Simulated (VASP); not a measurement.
# LuH2 (P6/mmm) in VASP: a series of runs

LuH2 is run at these levels: LDA; tasks: relaxation of cell and atoms, single point.

Everything below comes from runs of VASP 6.6.1. Logs are shortened: lines on timing, memory, paths and dates and some standing lists are left out, and cuts for length are marked.

## (1) The cell of the first run

Symmetry: P6/mmm, No. 191, hexagonal system. The conventional cell has a = 3.277 Å, b = 3.277 Å, c = 2.901 Å, α = 90.00°, β = 90.00°, γ = 120.00°. Lu (site symmetry 6/mmm) has 12 H at 2.38 Å and 2 Lu at 2.90 Å within 3.1 Å. H (site symmetry -6m2) has 3 H at 1.89 Å and 6 Lu at 2.38 Å within 2.5 Å.

## (2) Relaxation of cell and atoms, LDA

The input, INCAR:

```
SYSTEM = LuH2
  ALGO = Normal
  EDIFF = 1E-6
  EDIFFG = -0.02
  ENCUT = 600
  GGA = CA
  IBRION = 2
  ISIF = 3
  ISMEAR = 0
  LASPH = .TRUE.
  LCHARG = .FALSE.
  LREAL = .FALSE.
  LWAVE = .FALSE.
  NELM = 100
  NSW = 80
  PREC = Accurate
  SIGMA = 0.1
```

The input, KPOINTS:

```
k-points
0
G
  8 8 8
  0 0 0
```

The input, POSCAR:

```
LuH2
1.0
    3.2767231521      0.0000000000      0.0000000000
   -1.6383615760      2.8377254909      0.0000000000
    0.0000000000      0.0000000000      2.9007659539
Lu H
1 2
Direct
    0.0000000000      0.0000000000      0.0000000000
    0.3333333333      0.6666666667      0.5000000000
    0.6666666667      0.3333333333      0.5000000000
```

Potentials or basis: VASP PAW PBE potentials, release 64 (Lu, H).

Started as:

```bash
cat potpaw_PBE.64/Lu/POTCAR potpaw_PBE.64/H/POTCAR > POTCAR
mpirun -np 1 vasp_std > vasp.out
```

OUTCAR:

```text
SYSTEM = LuH2
   EDIFF = 1E-6
   EDIFFG = -0.02
   ENCUT = 600
   GGA = CA
   IBRION = 2
   ISIF = 3
   ISMEAR = 0
   LASPH = .TRUE.
   LREAL = .FALSE.
   NELM = 100
   NSW = 80
   PREC = Accurate

 ion  position               nearest neighbor table
   1  0.000  0.000  0.000-
   2  0.333  0.667  0.500-
   3  0.667  0.333  0.500-

  LATTYP: Found a hexagonal cell.
 ALAT       =     3.2767231521
 C/A-ratio  =     0.8852642775

  Lattice vectors:

 A1 = (   3.2767231521,   0.0000000000,   0.0000000000)
 A2 = (  -1.6383615760,   2.8377254909,   0.0000000000)
 A3 = (   0.0000000000,   0.0000000000,   2.9007659539)

Analysis of symmetry for initial positions (statically):
=====================================================================
 Subroutine PRICEL returns:
 Original cell was already a primitive cell.

 Routine SETGRP: Setting up the symmetry group for a
 hexagonal supercell.

 Subroutine GETGRP returns: Found 24 space group operations
 (whereof 24 operations were pure point group operations)
 out of a pool of 24 trial point group operations.

The static configuration has the point symmetry D_6h.

Analysis of symmetry for dynamics (positions and initial velocities):
=====================================================================
 Subroutine PRICEL returns:
 Original cell was already a primitive cell.

 Routine SETGRP: Setting up the symmetry group for a
 hexagonal supercell.

 Subroutine GETGRP returns: Found 24 space group operations
 (whereof 24 operations were pure point group operations)
 out of a pool of 24 trial point group operations.

The dynamic configuration has the point symmetry D_6h.

 Subroutine INISYM returns: Found 24 space group operations
 (whereof 24 operations are pure point group operations),
 and found     1 'primitive' translations

----------------------------------------------------------------------------------------

                                     Primitive cell

  volume of cell :      26.9726

  direct lattice vectors                    reciprocal lattice vectors
     3.276723152  0.000000000  0.000000000     0.305182938  0.176197452  0.000000000
    -1.638361576  2.837725491  0.000000000     0.000000000  0.352394903  0.000000000
     0.000000000  0.000000000  2.900765954     0.000000000  0.000000000  0.344736534

  length of vectors
     3.276723152  3.276723152  2.900765954     0.352394903  0.352394903  0.344736534

  position of ions in fractional coordinates (direct lattice)
     0.000000000  0.000000000  0.000000000
     0.333333333  0.666666667  0.500000000
     0.666666667  0.333333333  0.500000000

  ion indices of the primitive-cell ions
   primitive index   ion index
                 1           1
                 2           2
                 3           3

----------------------------------------------------------------------------------------

 KPOINTS: k-points

Automatic generation of k-mesh.
 Grid dimensions read from file:
 generate k-points for:    8    8    8

 Generating k-lattice:

  Cartesian coordinates                     Fractional coordinates (reciprocal lattice)
     0.038147867  0.022024681  0.000000000     0.125000000  0.000000000  0.000000000
     0.000000000  0.044049363  0.000000000     0.000000000  0.125000000  0.000000000
     0.000000000  0.000000000  0.043092067     0.000000000  0.000000000  0.125000000

  Length of vectors
     0.044049363  0.044049363  0.043092067

  Shift w.r.t. Gamma in fractional coordinates (k-lattice)
     0.000000000  0.000000000  0.000000000

 Subroutine IBZKPT returns following result:
 ===========================================

 Found     50 irreducible k-points:

 Following reciprocal coordinates:
            Coordinates               Weight
  0.000000  0.000000  0.000000      1.000000
  0.125000 -0.000000  0.000000      6.000000
  0.250000 -0.000000  0.000000      6.000000
  0.375000 -0.000000  0.000000      6.000000
  0.500000 -0.000000  0.000000      3.000000
  0.125000  0.125000  0.000000      6.000000
[... 16 lines left out ...]
  0.250000 -0.000000  0.250000     12.000000
  0.375000 -0.000000  0.250000     12.000000
 [... further k-points ...]
   k-points           NKPTS =     50   k-points in BZ     NKDIM =     50   number of bands    NBANDS=     17
   number of dos      NEDOS =    301   number of ions     NIONS =      3
   total plane-waves  NPLWV =  18816
   dimension x,y,z NGX =    28 NGY =   28 NGZ =   24
   dimension x,y,z NGXF=    56 NGYF=   56 NGZF=   48
   ions per type =               1   2
   NGX,Y,Z   is equivalent  to a cutoff of  14.21, 14.21, 13.75 a.u.
   NGXF,Y,Z  is equivalent  to a cutoff of  28.41, 28.41, 27.51 a.u.
 SYSTEM =  LuH2
   PREC   = accura    normal or accurate (medium, high low for compatibility)
   ISTART =      0    job   : 0-new  1-cont  2-samecut
   ICHARG =      2    charge: 1-file 2-atom 10-const
   ISPIN  =      1    spin polarized calculation?
   LNONCOLLINEAR =      F non collinear calculations
   LSORBIT =      F    spin-orbit coupling
   LASPH  =      T    aspherical Exc in radial PAW
   ENCUT  =  600.0 eV  44.10 Ry    6.64 a.u.   6.54  6.54  5.79*2*pi/ulx,y,z
   NELM   =    100;   NELMIN=  2; NELMDL= -5     # of ELM steps
   EDIFF  = 0.1E-05   stopping-criterion for ELM
   LREAL  =      F    real-space projection
   EDIFFG = -.2E-01   stopping-criterion for IOM
   NSW    =     80    number of steps for IOM
   IBRION =      2    ionic relax: 0-MD 1-quasi-New 2-CG
   NFREE  =      1    steps in history (QN), initial steepest desc. (CG)
   ISIF   =      3    stress and relaxation
   ISYM   =      2    0-nonsym 1-usesym 2-fastsym
   POTIM  = 0.5000    time-step for ionic-motion
   TEBEG  =    0.0;   TEEND  =   0.0 temperature during run
   PSTRESS=    0.0 pullay stress
   NELECT =      27.0000    total number of electrons
   NUPDOWN=      -1.0000    fix difference up-down
   EMIN   =  10.00;   EMAX   =-10.00  energy-range for DOS
   EFERMI =   0.00;   METHOD = LEGACY
   ISMEAR =     0;   SIGMA  =   0.10  broadening in eV -4-tet -1-fermi 0-gaus
   EFERMI_NEDOS =   21; number of points for ismear=-14 and -15
   IALGO  =     38    algorithm
   IMIX   =      4    mixing-type and parameters
     AMIX     =   0.40;   BMIX     =  1.00
     AMIX_MAG =   1.60;   BMIX_MAG =  1.00
  volume/ion in A,a.u.               =       8.99        60.67
  Fermi-wavevector in a.u.,A,eV,Ry     =   1.637653  3.094715 36.489552  2.681906
  Thomas-Fermi vector in A             =   2.728757
   LORBIT       =      0    0 simple, 1 ext, 2 COOP (PROOUT), +10 PAW based schemes
   GGA     = CA    functional components
   LHFCALC =     F    Hartree Fock is set to
   AEXX    =    0.0000 exact exchange contribution
   IVDW    =     0    specifies the selected vdW correction
   LEPSILON=     F    determine dielectric tensor
   LRPA    =     F    only Hartree local field effects (RPA)
 conjugate gradient relaxation of ions
 non-spin polarized calculation
 Gauss-broadening in eV      SIGMA  =   0.10
  energy-cutoff  :      600.00
  volume of cell :       26.97
 maximum number of plane-waves:       935
 NGX is ok and might be reduce to    28

--------------------------------------- Ionic step        1  -------------------------------------------

 number of electron      27.0000001 magnetization

 Free energy of the ion-electron system (eV)
  ---------------------------------------------------
  ext. energy  EPLUGINS =         0.00000000
  ---------------------------------------------------
  free energy    TOTEN  =       -12.35192342 eV

  energy without entropy =      -12.34705789  energy(sigma->0) =      -12.34949065

------------------------ aborting loop because EDIFF is reached ----------------------------------------

  FORCE on cell =-STRESS in cart. coord.  units (eV):
  Direction    XX          YY          ZZ          XY          YZ          ZX
  --------------------------------------------------------------------------------------
  -------------------------------------------------------------------------------------
  Total        0.2635667      0.2635667     -0.2693129      0.0000000     -0.0000000      0.0000000
  in kB       15.6559067     15.6559067    -15.9972360      0.0000000     -0.0000000      0.0000000
  external PRESSURE =       5.1048591 kB  Pullay stress =       0.0000000 kB

 VOLUME and BASIS-vectors are now :
 -----------------------------------------------------------------------------
  energy-cutoff  :      600.00
  volume of cell :       26.97
      direct lattice vectors                 reciprocal lattice vectors
     3.276723152  0.000000000  0.000000000     0.305182938  0.176197452  0.000000000
    -1.638361576  2.837725491  0.000000000     0.000000000  0.352394903  0.000000000
     0.000000000  0.000000000  2.900765954     0.000000000  0.000000000  0.344736534
[... 38 lines left out ...]
 POSITION                                       TOTAL-FORCE (eV/Angst)
 -----------------------------------------------------------------------------------
     -0.00000      0.00000      0.00000         0.000000      0.000000     -0.000000
     -0.00000      1.89984      1.44410        -0.000000      0.000000     -0.000000
      1.64531      0.94992      1.44410         0.000000     -0.000000      0.000000
 -----------------------------------------------------------------------------------
    total drift:                               -0.000000      0.000000      0.000000

  FREE ENERGIE OF THE ION-ELECTRON SYSTEM (eV)
  ---------------------------------------------------
  free  energy   TOTEN  =       -12.3543967275 eV

  energy  without entropy=      -12.3494218489  energy(sigma->0) =      -12.35190929

--------------------------------------- Ionic step        3  -------------------------------------------

 number of electron      26.9999996 magnetization

 Free energy of the ion-electron system (eV)
  ---------------------------------------------------
  ext. energy  EPLUGINS =         0.00000000
  ---------------------------------------------------
  free energy    TOTEN  =       -12.35486506 eV

  energy without entropy =      -12.34967764  energy(sigma->0) =      -12.35227135

 E-fermi :   3.5578     XC(G=0): -12.3318

 val. band max:        3.5185974068   @ k =   0.1250   0.1250   0.1250
 cond. band min:       3.5978917413   @ k =   0.3750  -0.0000   0.1250
 fundamental gap:      0.0792943345
 Fermi energy:         3.5578097003

 k-point     1 :       0.0000    0.0000    0.0000
  band No.  band energies     occupation
      1     -52.3852      2.00000
      2     -23.0273      2.00000
      3     -23.0273      2.00000
      4     -22.6303      2.00000
      5      -6.9451      2.00000
      6      -1.6727      2.00000
[... 9 lines left out ...]
     16       4.9851      0.00000
     17      10.7379      0.00000
[... 441 lines left out ...]
 k-point    24 :       0.3750   -0.0000    0.2500
  band No.  band energies     occupation
      1     -52.2992      2.00000
      2     -23.5200      2.00000
      3     -23.2836      2.00000
      4     -23.0808      2.00000
      5      -3.5902      2.00000
      6      -1.7360      2.00000
[... 9 lines left out ...]
     16       6.2941      0.00000
     17       8.4760      0.00000

 [... further k-points ...]
[... 5 lines left out ...]
  --------------------------------------------------------------------------------------
  -------------------------------------------------------------------------------------
  Total        0.0514469      0.0514469      0.0526903      0.0000000     -0.0000000      0.0000000
  in kB        3.0362502      3.0362502      3.1096326      0.0000000     -0.0000000      0.0000000
  external PRESSURE =       3.0607110 kB  Pullay stress =       0.0000000 kB

 VOLUME and BASIS-vectors are now :
 -----------------------------------------------------------------------------
  energy-cutoff  :      600.00
  volume of cell :       27.15
      direct lattice vectors                 reciprocal lattice vectors
     3.298619681  0.000000000  0.000000000     0.303157107  0.175027837  0.000000000
    -1.649309840  2.856688441 -0.000000000    -0.000000000  0.350055675  0.000000000
     0.000000000 -0.000000000  2.880959126    -0.000000000  0.000000000  0.347106625

 POSITION                                       TOTAL-FORCE (eV/Angst)
 -----------------------------------------------------------------------------------
     -0.00000      0.00000      0.00000         0.000000      0.000000      0.000000
     -0.00000      1.90446      1.44048         0.000000      0.000000      0.000000
      1.64931      0.95223      1.44048        -0.000000     -0.000000      0.000000
 -----------------------------------------------------------------------------------
    total drift:                               -0.000000      0.000000      0.000000

  FREE ENERGIE OF THE ION-ELECTRON SYSTEM (eV)
  ---------------------------------------------------
  free  energy   TOTEN  =       -12.3548650610 eV

  energy  without entropy=      -12.3496776441  energy(sigma->0) =      -12.35227135

 reached required accuracy - stopping structural energy minimisation
```

Run time: 52 s. Hardware: 1 thread of Intel Xeon (Emerald Rapids), shared host; peak memory 0.17 GiB.

What came out:

| Item | Value |
| --- | --- |
| Free energy | -12.3549 eV |
| Relaxed volume | 9.05 Å³/atom |
| Relaxed cell | a = 3.299 Å, b = 3.299 Å, c = 2.881 Å, α = 90.00°, β = 90.00°, γ = 120.00° |
| Space group after relaxing (to 0.1 Å) | P6/mmm (No. 191) |
| Energy gained by relaxing | 1.0 meV/atom |
| Ionic steps | 3 |
| Pressure after relaxing | 0.3 GPa |
| Band gap on the k mesh | zero (an odd number of electrons rules out a gap without spin polarisation) |

Step by step:
```csv
step,energy change (eV),largest force (eV/Å),pressure (GPa),volume (Å³)
1,0.0000,0.0000,0.51,26.97
2,-0.0025,0.0000,0.52,27.08
3,-0.0029,0.0000,0.31,27.15
```

Final structure:
```cif
data_structure
_symmetry_space_group_name_H-M 'P 1'
_symmetry_Int_Tables_number 1
_cell_length_a 3.2986
_cell_length_b 3.2986
_cell_length_c 2.8810
_cell_angle_alpha 90.000
_cell_angle_beta 90.000
_cell_angle_gamma 120.000
_cell_volume 27.15
loop_
_atom_site_label
_atom_site_type_symbol
_atom_site_fract_x
_atom_site_fract_y
_atom_site_fract_z
_atom_site_occupancy
Lu1 Lu 0.00000 0.00000 0.00000 1
H1 H 0.33333 0.66667 0.50000 1
H2 H 0.66667 0.33333 0.50000 1
```

Caveat: the PAW data sets were made with another functional, which shifts forces and pressure a little; spin-orbit coupling is left out, which moves the levels of the heavy elements; an odd number of electrons without spin polarisation forces a metal; a magnetic or distorted state may lie lower.

## (3) Single point, LDA

The input, INCAR:

```
SYSTEM = LuH2
  PREC = Accurate
  ENCUT = 520
  EDIFF = 1E-7
  ISMEAR = 0
  SIGMA = 0.1
  LREAL = .False.
  LASPH = .True.
  NELM = 80
  ALGO = Normal
  ISIF = 2
  LWAVE = .False.
  LCHARG = .False.
  GGA = CA
  NBANDS = 20
```

The input, KPOINTS:

```
Automatic mesh
0
Gamma
  8 8 7
  0 0 0
```

POSCAR is that of step 2.

Potentials or basis: VASP PAW PBE potentials, release 64 (Lu, H).

Started as:

```bash
cat potpaw_PBE.64/Lu/POTCAR potpaw_PBE.64/H/POTCAR > POTCAR
mpirun -np 1 vasp_std > vasp.out
```

Wall time 14 s (1 thread of Intel Xeon Platinum 8259CL at 2.50GHz (Skylake/Cascade Lake), shared host); peak memory 0.15 GiB.

The run converged. Its results:

| Property | Result |
| --- | --- |
| Free energy | -12.3430 eV |
| Pressure | 0.5 GPa |
| Band gap on the k mesh | zero (an odd number of electrons rules out a gap without spin polarisation) |

Stress tensor (GPa, compression positive):
```
0.39 0.00 0.00
0.00 0.39 0.00
0.00 0.00 0.80
```

Levels at points of the mesh, in eV from the Fermi level:
```tsv
k point	band 11	band 12	band 13	band 14	band 15	band 16	band 17	band 18
(0.00, 0.00, 0.00)	-5.03	-4.99	-0.99	1.23	1.23	1.55	7.14	7.14
(0.50, 0.00, 0.00)	-5.03	-4.97	-4.89	-0.91	3.65	6.43	6.68	7.39
```

Caveat: the PAW data sets were made with another functional, which shifts forces and pressure a little; spin-orbit coupling is left out, which moves the levels of the heavy elements; an odd number of electrons without spin polarisation forces a metal; a magnetic or distorted state may lie lower.

The gap in the log of VASP goes by the Fermi energy; the results here count the filled bands.